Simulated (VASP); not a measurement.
Here is a VASP 6.6.1 calculation.

INCAR

```
SYSTEM = Li2O
PREC = Accurate
ENCUT = 750
EDIFF = 1E-6
ISMEAR = 0
SIGMA = 0.01
LREAL = .FALSE.
LASPH = .TRUE.
NELM = 120
ALGO = Normal
ISIF = 2
LWAVE = .FALSE.
LCHARG = .FALSE.
GGA = PE
NBANDS = 13
GGA_COMPAT = .FALSE.
```

KPOINTS

```
regular mesh
0
G
  4 4 4
  0 0 0
```

POSCAR

```
Li2O
1.0
    0.0000000000      2.2728699200      2.2728699200
    2.2728699200      0.0000000000      2.2728699200
    2.2728699200      2.2728699200      0.0000000000
O Li
1 2
Direct
    0.0000000000      0.0000000000      0.0000000000
    0.2500000000      0.2500000000      0.2500000000
    0.7500000000      0.7500000000      0.7500000000
```

Potentials or basis: VASP PAW PBE potentials, release 64 (O, Li_sv).

The run is started by

```bash
$ cat potpaw_PBE.64/O/POTCAR potpaw_PBE.64/Li_sv/POTCAR > POTCAR
$ mpirun -np 1 vasp_std > vasp.out
```

Task: What does it give for the band gap on the k mesh?

Result: 5.07 eV, indirect (least direct gap 5.63 eV).

Task: Predict the pressure.

Result: 4.4 GPa.

Caveat: the k points lie up to 0.60 Å⁻¹ apart. PBE gaps usually lie below the measured ones, often by a third to a half.

The PBE single point behind this (3 atoms in its input) needed 11 s on one MPI rank of Intel Xeon 8259CL. The host was shared with other jobs.
